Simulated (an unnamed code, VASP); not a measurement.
One calculation of Tl, two programs

```xyz
4
Lattice="3.4228 0.0000 0.0000 -1.7114 2.9642 0.0000 0.0000 0.0000 11.1218" Properties=species:S:1:pos:R:3 pbc="T T T"
Tl    1.7114    2.9642    0.0000
Tl    1.7114    2.9642    5.5609
Tl    0.0000    1.9761    2.7804
Tl    1.7114    0.9881    8.3413
```

Alike in both runs: task single point; functional LDA; k mesh 12 × 12 × 4; occupations fermi-dirac, width 0.1 eV; no spin polarisation.

|  | VASP | unnamed code |
| --- | --- | --- |
| version | VASP 6.6.1 | unnamed code |
| potentials or method | VASP PAW LDA potentials, release 64 (Tl_d) | plane waves (420 eV) with PAW, scalar-relativistic |
| plane-wave cutoff (eV) | 520 | 420 |
| valence electrons in the cell | 52 | 52 |

```tsv
	VASP	unnamed code	unnamed code less VASP
pressure (GPa)	-1.5	-1.5	-0.04
```

The unnamed code warns that its potentials were made for another functional, while VASP's fit it. LDA's correlation is that of Perdew and Zunger in VASP and of Perdew and Wang (1992) in the unnamed code.

Spin-orbit coupling is off throughout.
